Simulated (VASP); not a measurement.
Set up this calculation in VASP 6.6.1, as the native input.

| Quantity | Value |
| --- | --- |
| Task | single point |
| Functional | r2SCAN |
| Potentials or basis | VASP PAW PBE potentials, release 64 (B, N) |
| Cutoff | 660 eV |
| k mesh | 12 × 12 × 6 |
| Occupations | gaussian, width 0.05 eV |
| Spin | no spin polarisation |
| Dipole correction | no |
| Further INCAR settings | ALGO = Normal; EDIFF = 1e-06; NBANDS = 16 |

BN:

```
B N
1.0
     2.58570    0.02970   -0.00174
    -1.26713    2.19553   -0.01485
    -0.00288   -0.03005    4.20528
B N
2 2
Direct
  0.68636 0.36851 0.96305
  0.35074 0.67259 0.51410
  0.66245 0.36699 0.64255
  0.30044 0.59191 0.13030
```

This cell differs from its parent crystal: atoms moved at random and the cell strained at random.

One way to write it, as run:

POSCAR

```
BN
1.0
    2.5857027429      0.0296959383     -0.0017409507
   -1.2671339346      2.1955324012     -0.0148547864
   -0.0028813314     -0.0300520414      4.2052761726
B N
2 2
Direct
    0.6863642198      0.3685090331      0.9630512400
    0.3507446086      0.6725902978      0.5140999182
    0.6624481397      0.3669945875      0.6425485207
    0.3004430318      0.5919060816      0.1303003210
```

INCAR.step1

```
PREC = Accurate
ENCUT = 660
ISMEAR = 0
SIGMA = 0.05
LREAL = False
LASPH = True
NELM = 120
NBANDS = 16
GGA = PE
ALGO = Normal
EDIFF = 1E-5
LWAVE = True
LCHARG = False
GGA_COMPAT = False
```

INCAR.step2

```
PREC = Accurate
ENCUT = 660
EDIFF = 1E-6
ISMEAR = 0
SIGMA = 0.05
LREAL = False
LASPH = True
NELM = 120
ALGO = Normal
ISIF = 2
LWAVE = False
LCHARG = True
METAGGA = R2SCAN
LMIXTAU = True
LELF = True
LVHAR = True
NBANDS = 16
ISTART = 1
GGA_COMPAT = False
```

KPOINTS

```
Automatic mesh
0
Gamma
  12 12 6
```

Potentials or basis: VASP PAW PBE potentials, release 64 (B, N).

The run is started by

```bash
$ cat potpaw_PBE.64/B/POTCAR potpaw_PBE.64/N/POTCAR > POTCAR
$ cp INCAR.step1 INCAR
$ mpirun -np 1 vasp_std > vasp.out
$ cp INCAR.step2 INCAR
$ mpirun -np 1 vasp_std > vasp.out
```

It gave:

```yaml
Pressure: 11.4 GPa
Largest_force: 9.791 eV/Å
Band_gap_on_the_k_mesh: 2.76 eV (least direct gap 6.08 eV)
```

Caveat: the cell differs from its parent crystal (atoms moved at random and the cell strained at random); the stress differs along the axes, from -5 to 29 GPa; the PAW data sets were made with another functional, which shifts forces and pressure a little.

Wall time 15 min on 1 thread of Oxide Virtual Turin-like Processor (shared host), peak memory 0.28 GiB.
